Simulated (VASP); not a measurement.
# BN (P6_3/mmc) in VASP: phonons with r2SCAN

Aim: the phonons of BN with r2SCAN.

Program: VASP 6.6.1. These are calculated values, not measurements. Logs are shortened: lines on timing, memory, paths and dates and some standing lists are left out, and cuts for length are marked.

### Step 1. The cell of the first run

Symmetry: P6_3/mmc, No. 194, hexagonal system. Conventional cell: a = 2.504 Å, b = 2.504 Å, c = 6.661 Å, α = 90.00°, β = 90.00°, γ = 120.00°. B (site symmetry -6m2) has 3 N at 1.45 Å within 1.9 Å. Within 1.9 Å of N (site symmetry -6m2) lie 3 B at 1.45 Å.

### Step 2. Phonons, r2SCAN

File INCAR:

```
SYSTEM = BN
ALGO     = Normal         ! electronic algorithm
EDIFF    = 1E-8           ! SCF threshold, eV
ENCUT    = 520            ! plane-wave cutoff, eV
IBRION   = 6              ! ionic algorithm
ISIF     = 2              ! what is computed and relaxed
ISMEAR   = 0              ! smearing method
LASPH    = .TRUE.         ! aspherical terms in the spheres
LCHARG   = .TRUE.         ! write CHGCAR
LMIXTAU  = .TRUE.       
LREAL    = .FALSE.        ! projectors in reciprocal space
LWAVE    = .FALSE.        ! write WAVECAR
METAGGA  = R2SCAN         ! meta-GGA
NBANDS   = 16             ! bands
NELM     = 60             ! most SCF steps
NFREE    = 2            
NSW      = 1              ! ionic steps
POTIM    = 0.015          ! step
PREC     = Accurate       ! precision mode
SIGMA    = 0.01           ! smearing width, eV
```

File KPOINTS:

```
k-points
0
G
  12 12 4
  0 0 0
```

File POSCAR:

```
BN
1.0
    2.5039900000      0.0000000000      0.0000000000
   -1.2519950000      2.1685189508      0.0000000000
    0.0000000000      0.0000000000      6.6612000000
B N
2 2
Direct
    0.3333333333      0.6666666667      0.2500000000
    0.6666666667      0.3333333333      0.7500000000
    0.3333333333      0.6666666667      0.7500000000
    0.6666666667      0.3333333333      0.2500000000
```

Potentials or basis: VASP PAW PBE potentials, release 64 (B, N).

Command:

```sh
$ cat potpaw_PBE.64/B/POTCAR potpaw_PBE.64/N/POTCAR > POTCAR
$ mpirun -np 1 vasp_std > vasp.out
```

OUTCAR:

```text
SYSTEM = BN
   EDIFF = 1E-8
   ENCUT = 520
   IBRION = 6
   ISIF = 2
   ISMEAR = 0
   LASPH = .TRUE.
   LREAL = .FALSE.
   METAGGA = R2SCAN
   NELM = 60
   NFREE = 2
   NSW = 1
   POTIM = 0.015
   PREC = Accurate

 ion  position               nearest neighbor table
   1  0.333  0.667  0.250-   4 1.45   4 1.45   4 1.45
   2  0.667  0.333  0.750-   3 1.45   3 1.45   3 1.45
   3  0.333  0.667  0.750-   2 1.45   2 1.45   2 1.45
   4  0.667  0.333  0.250-   1 1.45   1 1.45   1 1.45

  LATTYP: Found a hexagonal cell.
 ALAT       =     2.5039900000
 C/A-ratio  =     2.6602342661

  Lattice vectors:

 A1 = (   2.5039900000,   0.0000000000,   0.0000000000)
 A2 = (  -1.2519950000,   2.1685189508,   0.0000000000)
 A3 = (   0.0000000000,   0.0000000000,   6.6612000000)

Analysis of symmetry for initial positions (statically):
=====================================================================
 Subroutine PRICEL returns:
 Original cell was already a primitive cell.

 Routine SETGRP: Setting up the symmetry group for a
 hexagonal supercell.

 Subroutine GETGRP returns: Found 24 space group operations
 (whereof 12 operations were pure point group operations)
 out of a pool of 24 trial point group operations.

The static configuration has the point symmetry D_3d.
 The point group associated with its full space group is D_6h.

Analysis of symmetry for dynamics (positions and initial velocities):
=====================================================================
 Subroutine PRICEL returns:
 Original cell was already a primitive cell.

 Routine SETGRP: Setting up the symmetry group for a
 hexagonal supercell.

 Subroutine GETGRP returns: Found 24 space group operations
 (whereof 12 operations were pure point group operations)
 out of a pool of 24 trial point group operations.

The dynamic configuration has the point symmetry D_3d.
 The point group associated with its full space group is D_6h.

 Subroutine INISYM returns: Found 24 space group operations
 (whereof 12 operations are pure point group operations),
 and found     1 'primitive' translations

----------------------------------------------------------------------------------------

                                     Primitive cell

  volume of cell :      36.1700

  direct lattice vectors                    reciprocal lattice vectors
     2.503990000  0.000000000  0.000000000     0.399362617  0.230572115  0.000000000
    -1.251995000  2.168518951  0.000000000     0.000000000  0.461144229  0.000000000
     0.000000000  0.000000000  6.661200000     0.000000000  0.000000000  0.150123101

  length of vectors
     2.503990000  2.503990000  6.661200000     0.461144229  0.461144229  0.150123101

  position of ions in fractional coordinates (direct lattice)
     0.333333333  0.666666667  0.250000000
     0.666666667  0.333333333  0.750000000
     0.333333333  0.666666667  0.750000000
     0.666666667  0.333333333  0.250000000

  ion indices of the primitive-cell ions
   primitive index   ion index
                 1           1
                 2           2
                 3           3
                 4           4

----------------------------------------------------------------------------------------

 KPOINTS: k-points

Automatic generation of k-mesh.
 Grid dimensions read from file:
 generate k-points for:   12   12    4
[... 60 lines left out ...]
   LSORBIT =      F    spin-orbit coupling
   LASPH  =      T    aspherical Exc in radial PAW
   ENCUT  =  520.0 eV  38.22 Ry    6.18 a.u.   4.66  4.66 12.39*2*pi/ulx,y,z
   NELM   =     60;   NELMIN=  2; NELMDL= -5     # of ELM steps
   EDIFF  = 0.1E-07   stopping-criterion for ELM
   LREAL  =      F    real-space projection
   EDIFFG = 0.1E-06   stopping-criterion for IOM
   NSW    =     85    number of steps for IOM
   IBRION =      6    ionic relax: 0-MD 1-quasi-New 2-CG
   NFREE  =      2    steps in history (QN), initial steepest desc. (CG)
   ISIF   =      2    stress and relaxation
   ISYM   =      2    0-nonsym 1-usesym 2-fastsym
   POTIM  = 0.0150    time-step for ionic-motion
   TEBEG  =    0.0;   TEEND  =   0.0 temperature during run
   PSTRESS=    0.0 pullay stress
   NELECT =      16.0000    total number of electrons
   NUPDOWN=      -1.0000    fix difference up-down
   EMIN   =  10.00;   EMAX   =-10.00  energy-range for DOS
   EFERMI =   0.00;   METHOD = LEGACY
   ISMEAR =     0;   SIGMA  =   0.01  broadening in eV -4-tet -1-fermi 0-gaus
   EFERMI_NEDOS =   21; number of points for ismear=-14 and -15
   IALGO  =     38    algorithm
   IMIX   =      4    mixing-type and parameters
     AMIX     =   0.40;   BMIX     =  1.00
     AMIX_MAG =   1.60;   BMIX_MAG =  1.00
  volume/ion in A,a.u.               =       9.04        61.02
  Fermi-wavevector in a.u.,A,eV,Ry     =   1.247380  2.357206 21.170074  1.555957
  Thomas-Fermi vector in A             =   2.381515
   LORBIT       =      0    0 simple, 1 ext, 2 COOP (PROOUT), +10 PAW based schemes
   METAGGA = R2SCAN    functional components
   LHFCALC =     F    Hartree Fock is set to
   AEXX    =    0.0000 exact exchange contribution
   IVDW    =     0    specifies the selected vdW correction
   LEPSILON=     F    determine dielectric tensor
   LRPA    =     F    only Hartree local field effects (RPA)
 finite differences with symmetry
 non-spin polarized calculation
 Gauss-broadening in eV      SIGMA  =   0.01
  energy-cutoff  :      520.00
  volume of cell :       36.17
 maximum number of plane-waves:       992
 NGX is ok and might be reduce to    20

--------------------------------------- Ionic step        1  -------------------------------------------

 number of electron      15.9999998 magnetization

 Free energy of the ion-electron system (eV)
  ---------------------------------------------------
  ext. energy  EPLUGINS =         0.00000000
  ---------------------------------------------------
  free energy    TOTEN  =       -38.59329083 eV

  energy without entropy =      -38.59329083  energy(sigma->0) =      -38.59329083

------------------------ aborting loop because EDIFF is reached ----------------------------------------

  FORCE on cell =-STRESS in cart. coord.  units (eV):
  Direction    XX          YY          ZZ          XY          YZ          ZX
  --------------------------------------------------------------------------------------
  -------------------------------------------------------------------------------------
  Total       -0.1385251     -0.1385251      0.1280638      0.0000000     -0.0000000      0.0000000
  in kB       -6.1360769     -6.1360769      5.6726836      0.0000000     -0.0000000      0.0000000
  external PRESSURE =      -2.1998234 kB  Pullay stress =       0.0000000 kB
[... 291 lines left out ...]
--------------------------------------- Ionic step        9  -------------------------------------------

 number of electron      15.9999998 magnetization

 Free energy of the ion-electron system (eV)
  ---------------------------------------------------
  ext. energy  EPLUGINS =         0.00000000
  ---------------------------------------------------
  free energy    TOTEN  =       -38.59165982 eV

  energy without entropy =      -38.59165982  energy(sigma->0) =      -38.59165982

 E-fermi :   2.0489     XC(G=0): -10.7174

 val. band max:        1.9869348454   @ k =   0.3333   0.3333   0.5000
 cond. band min:       6.8647394049   @ k =   0.5000   0.0000   0.0000
 fundamental gap:      4.8778045595
 Fermi energy:         2.0489214173

 k-point     1 :       0.0000    0.0000    0.0000
  band No.  band energies     occupation
      1     -16.8013      2.00000
      2     -16.5172      2.00000
      3      -4.3721      2.00000
      4      -2.2154      2.00000
      5       0.6357      2.00000
      6       0.6357      2.00000
[... 433 lines left out ...]
      3      -5.1875      2.00000
      4      -5.1293      2.00000
      5      -1.7099      2.00000
      6      -1.6656      2.00000
[... 8 lines left out ...]
     15      19.8116      0.00000
     16      21.7313      0.00000

 [... further k-points ...]
[... 5 lines left out ...]
  --------------------------------------------------------------------------------------
  -------------------------------------------------------------------------------------
  Total       -0.1392246     -0.1392246      0.1244154      0.0000000      0.0000000      0.0000000
  in kB       -6.1670626     -6.1670626      5.5110762      0.0000000      0.0000000      0.0000000
  external PRESSURE =      -2.2743496 kB  Pullay stress =       0.0000000 kB
[... 19 lines left out ...]
  FREE ENERGIE OF THE ION-ELECTRON SYSTEM (eV)
  ---------------------------------------------------
  free  energy   TOTEN  =       -38.5916598193 eV

  energy  without entropy=      -38.5916598193  energy(sigma->0) =      -38.59165982

 INTERNAL STRAIN TENSORS FROM DISPLACED ATOMS
 ============================================

 INTERNAL STRAIN TENSOR FOR ION    1 for displacements in x,y,z  (eV/Angst):
          X           Y           Z          XY          YZ          ZX
  --------------------------------------------------------------------------------
  x     0.00000     0.00000     0.00000   -11.74157     0.00000     0.00000
  y   -11.74157    11.74157    -0.00000     0.00000     0.00000     0.00000
  z    -0.00000    -0.00000     0.00000     0.00000     0.00000     0.00000

 INTERNAL STRAIN TENSOR FOR ION    4 for displacements in x,y,z  (eV/Angst):
          X           Y           Z          XY          YZ          ZX
  --------------------------------------------------------------------------------
  x     0.00000    -0.00000     0.00000    11.92721     0.00000     0.00000
  y    11.92721   -11.92721     0.00000     0.00000     0.00000     0.00000
  z     0.00000    -0.00000     0.00000     0.00000     0.00000     0.00000

 Eigenvectors and eigenvalues of the dynamical matrix
 ----------------------------------------------------

   1 f  =   40.718155 THz   255.839716 2PiTHz 1358.211465 cm-1   168.396684 meV
             X         Y         Z           dx          dy          dz
     -0.000000  1.445679  1.665300    -0.530846   -0.000006    0.000000
      1.251995  0.722840  4.995900     0.530846    0.000006    0.000000
     -0.000000  1.445679  4.995900    -0.467122   -0.000006   -0.000000
      1.251995  0.722840  1.665300     0.467122    0.000006   -0.000000
[... 71 lines left out ...]
  12 f/i=    0.002919 THz     0.018342 2PiTHz    0.097377 cm-1     0.012073 meV
             X         Y         Z           dx          dy          dz
     -0.000000  1.445679  1.665300     0.000000    0.000000    0.466820
      1.251995  0.722840  4.995900     0.000000    0.000000    0.466820
     -0.000000  1.445679  4.995900     0.000000    0.000000    0.531111
      1.251995  0.722840  1.665300     0.000000    0.000000    0.531111

 ELASTIC MODULI CONTR FROM IONIC RELAXATION (kBar)
 Direction    XX          YY          ZZ          XY          YZ          ZX
 --------------------------------------------------------------------------------
 XX        -311.4351    311.4351      0.0000     -0.0000      0.0000      0.0000
 YY         311.4351   -311.4351     -0.0000      0.0000      0.0000      0.0000
 ZZ           0.0000     -0.0000     -0.0000      0.0000      0.0000      0.0000
 XY          -0.0000      0.0000      0.0000   -311.4351      0.0000      0.0000
 YZ           0.0000      0.0000      0.0000      0.0000      0.0000      0.0000
 ZX           0.0000      0.0000      0.0000      0.0000      0.0000      0.0000
 --------------------------------------------------------------------------------
```

Wall time 37 min (1 thread of Intel Xeon Platinum 8488C (Sapphire Rapids), shared host); peak memory 0.32 GiB.

Results:

```
Highest phonon frequency at Γ, LO-TO splitting left out : 1358 cm⁻¹
```

Phonon frequencies in cm⁻¹ (negative: imaginary):
| q point | frequencies |
| --- | --- |
| (0.000, 0.000, 0.000) | 0 0 0 48 48 117 768 826 1358 1358 1358 1358 |

Caveat: the PAW data sets were made with another functional, which shifts forces and pressure a little.
